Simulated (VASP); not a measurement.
# Sb in VASP: single point with revPBE+D3(BJ)

Aim: the single point of Sb with revPBE+D3(BJ).

Program: VASP 6.6.1. These are calculated values, not measurements. Logs are shortened: lines on timing, memory, paths and dates and some standing lists are left out, and cuts for length are marked.

## 1. The cell of the first run

The cell holds a sheet with vacuum, 2 atoms: a = 4.059 Å, b = 4.059 Å, c = 27.100 Å, α = 90.00°, β = 90.00°, γ = 120.00°.

## 2. Single point, revPBE+D3(BJ)

File INCAR:

```
SYSTEM = Sb
PREC = Accurate
ENCUT = 400
EDIFF = 1E-6
ISMEAR = 0
SIGMA = 0.03
LREAL = .False.
LASPH = .True.
NELM = 120
ALGO = Normal
ISIF = 2
LWAVE = .False.
LCHARG = .False.
LDIPOL = .True.
IDIPOL = 3
DIPOL = 0.5 0.5 0.289
GGA = RE
IVDW = 12
NBANDS = 22
GGA_COMPAT = .False.
NELMDL = -8
```

File KPOINTS:

```
regular mesh
0
Gamma
  12 12 1
  0 0 0
```

File POSCAR:

```
Sb
1.0
    4.0587738983      0.0000000000      0.0000000000
   -2.0293869492      3.5150013042      0.0000000000
    0.0000000000      0.0000000000     27.1000000030
Sb
2
Direct
    0.3333333333      0.6666666667      0.2580857553
    0.6666666667      0.3333333333      0.3194050196
```

Potentials or basis: VASP PAW PBE potentials, release 64 (Sb_d_GW).

On the command line:

```
$ cat potpaw_PBE.64/Sb_d_GW/POTCAR > POTCAR
$ mpirun -np 1 vasp_std > vasp.out
```

OUTCAR:

```text
SYSTEM = Sb
   PREC = Accurate
   ENCUT = 400
   EDIFF = 1E-6
   ISMEAR = 0
   LREAL = .False.
   LASPH = .True.
   NELM = 120
   ISIF = 2
   GGA = RE
   IVDW = 12
   NELMDL = -8
 IVDW          = 12

 ion  position               nearest neighbor table
   1  0.333  0.667  0.258-   2 2.87   2 2.87   2 2.87
   2  0.667  0.333  0.319-   1 2.87   1 2.87   1 2.87

  LATTYP: Found a hexagonal cell.
 ALAT       =     4.0587738983
 C/A-ratio  =     6.6768932397

  Lattice vectors:

 A1 = (   4.0587738983,   0.0000000000,   0.0000000000)
 A2 = (  -2.0293869492,   3.5150013042,   0.0000000000)
 A3 = (   0.0000000000,   0.0000000000,  27.1000000030)

Analysis of symmetry for initial positions (statically):
=====================================================================
 Subroutine PRICEL returns:
 Original cell was already a primitive cell.

 Routine SETGRP: Setting up the symmetry group for a
 hexagonal supercell.

 Subroutine GETGRP returns: Found 12 space group operations
 (whereof  6 operations were pure point group operations)
 out of a pool of 24 trial point group operations.

The static configuration has the point symmetry C_3v.
 The point group associated with its full space group is D_3d.

Analysis of symmetry for dynamics (positions and initial velocities):
=====================================================================
 Subroutine PRICEL returns:
 Original cell was already a primitive cell.

 Routine SETGRP: Setting up the symmetry group for a
 hexagonal supercell.

 Subroutine GETGRP returns: Found 12 space group operations
 (whereof  6 operations were pure point group operations)
 out of a pool of 24 trial point group operations.

The dynamic configuration has the point symmetry C_3v.
 The point group associated with its full space group is D_3d.

 Subroutine INISYM returns: Found 12 space group operations
 (whereof  6 operations are pure point group operations),
 and found     1 'primitive' translations

----------------------------------------------------------------------------------------

                                     Primitive cell

  volume of cell :     386.6247

  direct lattice vectors                    reciprocal lattice vectors
     4.058773898  0.000000000  0.000000000     0.246379824  0.142247458  0.000000000
    -2.029386949  3.515001304  0.000000000     0.000000000  0.284494916  0.000000000
     0.000000000  0.000000000 27.100000003     0.000000000  0.000000000  0.036900369

  length of vectors
     4.058773898  4.058773898 27.100000003     0.284494916  0.284494916  0.036900369
[... 81 lines left out ...]
   ISIF   =      2    stress and relaxation
   ISYM   =      2    0-nonsym 1-usesym 2-fastsym
   POTIM  = 0.5000    time-step for ionic-motion
   TEBEG  =    0.0;   TEEND  =   0.0 temperature during run
   PSTRESS=    0.0 pullay stress
   NELECT =      30.0000    total number of electrons
   NUPDOWN=      -1.0000    fix difference up-down
   EMIN   =  10.00;   EMAX   =-10.00  energy-range for DOS
   EFERMI =   0.00;   METHOD = LEGACY
   ISMEAR =     0;   SIGMA  =   0.03  broadening in eV -4-tet -1-fermi 0-gaus
   EFERMI_NEDOS =   21; number of points for ismear=-14 and -15
   IALGO  =     38    algorithm
   IMIX   =      4    mixing-type and parameters
     AMIX     =   0.40;   BMIX     =  1.00
     AMIX_MAG =   1.60;   BMIX_MAG =  1.00
  volume/ion in A,a.u.               =     193.31      1304.54
  Fermi-wavevector in a.u.,A,eV,Ry     =   0.698262  1.319525  6.633799  0.487570
  Thomas-Fermi vector in A             =   1.781818
   LORBIT       =      0    0 simple, 1 ext, 2 COOP (PROOUT), +10 PAW based schemes
   GGA     = RE    functional components
   LHFCALC =     F    Hartree Fock is set to
   AEXX    =    0.0000 exact exchange contribution
   IVDW    =    12    specifies the selected vdW correction
   LEPSILON=     F    determine dielectric tensor
   LRPA    =     F    only Hartree local field effects (RPA)
 non-spin polarized calculation
 Gauss-broadening in eV      SIGMA  =   0.03
  energy-cutoff  :      400.00
  volume of cell :      386.62
 maximum number of plane-waves:      7097
 NGX is ok and might be reduce to    28

 dipolmoment           0.000000      0.000000      0.000002 electrons x Angstroem

 number of electron      29.9999967 magnetization

 dipolmoment           0.000000      0.000000     -0.000001 electrons x Angstroem

 Free energy of the ion-electron system (eV)
  ---------------------------------------------------
  ext. energy  EPLUGINS =         0.00000000
  ---------------------------------------------------
  free energy    TOTEN  =        -7.66213148 eV

  energy without entropy =       -7.66213148  energy(sigma->0) =       -7.66213148

 E-fermi :  -2.8605     XC(G=0):  -2.0970

 val. band max:       -3.0779148827   @ k =   0.0000   0.0000   0.0000
 cond. band min:      -1.9047784614   @ k =   0.3333   0.0000   0.0000
 fundamental gap:      1.1731364214
 Fermi energy:        -2.8605031257

 k-point     1 :       0.0000    0.0000    0.0000
  band No.  band energies     occupation
      1     -31.8161      2.00000
      2     -31.8161      2.00000
      3     -31.7421      2.00000
      4     -31.7421      2.00000
      5     -31.6968      2.00000
      6     -31.6316      2.00000
[... 464 lines left out ...]
     21       4.3016      0.00000
     22       4.8308      0.00000

------------------------ aborting loop because EDIFF is reached ----------------------------------------

 vacuum level on the upper side and lower side of the slab       (xc-potential included)        -0.013        -0.013

 Edisp (eV)   -0.92195

 E8    (eV) :    -0.6876

  FORCE on cell =-STRESS in cart. coord.  units (eV):
  Direction    XX          YY          ZZ          XY          YZ          ZX
  --------------------------------------------------------------------------------------
  -------------------------------------------------------------------------------------
  Total      -0.14013    -0.14013    -0.13454     0.00000     0.00000    -0.00000
  in kB      -0.58068    -0.58068    -0.55752     0.00000     0.00000    -0.00000
  external pressure =       -0.57 kB  Pullay stress =        0.00 kB

 VOLUME and BASIS-vectors are now :
 -----------------------------------------------------------------------------
  energy-cutoff  :      400.00
  volume of cell :      386.62
      direct lattice vectors                 reciprocal lattice vectors
     4.058773898  0.000000000  0.000000000     0.246379824  0.142247458  0.000000000
    -2.029386949  3.515001304  0.000000000     0.000000000  0.284494916  0.000000000
     0.000000000  0.000000000 27.100000003     0.000000000  0.000000000  0.036900369

 POSITION                                       TOTAL-FORCE (eV/Angst)
 -----------------------------------------------------------------------------------
     -0.00000      2.34333      6.99412        -0.000000      0.000000      0.000768
      2.02939      1.17167      8.65588         0.000000     -0.000000     -0.000768
 -----------------------------------------------------------------------------------
    total drift:                               -0.000000     -0.000000      0.000100

  FREE ENERGIE OF THE ION-ELECTRON SYSTEM (eV)
  ---------------------------------------------------
  free  energy   TOTEN  =        -8.5840864034 eV

  energy  without entropy=       -8.5840864034  energy(sigma->0) =       -8.58408640

 vacuum level on the upper side and lower side of the slab         1.460         1.460
```

OSZICAR:

```text
N       E                     dE             d eps       ncg     rms          rms(c)
DAV:   1     0.294583130413E+03    0.29458E+03   -0.11132E+04  1146   0.658E+03
DAV:   2     0.953776308013E+02   -0.19921E+03   -0.18651E+03  1400   0.144E+03
DAV:   3     0.652156928607E+01   -0.88856E+02   -0.88368E+02  1618   0.329E+02
DAV:   4    -0.578427271188E+01   -0.12306E+02   -0.12298E+02  1348   0.938E+01
[... 12 lines left out ...]
DAV:  17    -0.766204450613E+01   -0.65574E-04   -0.37874E-06  1008   0.135E-02    0.147E-03
DAV:  18    -0.766209673466E+01   -0.52229E-04   -0.23482E-06   866   0.300E-02    0.625E-04
DAV:  19    -0.766211161217E+01   -0.14878E-04   -0.53841E-07   982   0.710E-03    0.472E-04
DAV:  20    -0.766213065875E+01   -0.19047E-04   -0.10581E-06   858   0.180E-02    0.304E-04
DAV:  21    -0.766213147758E+01   -0.81884E-06   -0.74726E-08   870   0.654E-03
   1 F= -.85840864E+01 E0= -.85840864E+01  d E =-.364812E-26
```

Wall time 2.9 min (1 thread of Intel Xeon Platinum 8259CL at 2.50GHz (Skylake/Cascade Lake), shared host); peak memory 0.43 GiB.

Results:

* Free energy: -8.5841 eV
* Band gap on the k mesh: 1.17 eV (least direct gap 1.72 eV)
* Dispersion energy per atom: -0.461 eV

Caveat: the PAW data sets were made with another functional, which shifts forces and pressure a little; spin-orbit coupling is left out, which moves the levels of the heavy elements.
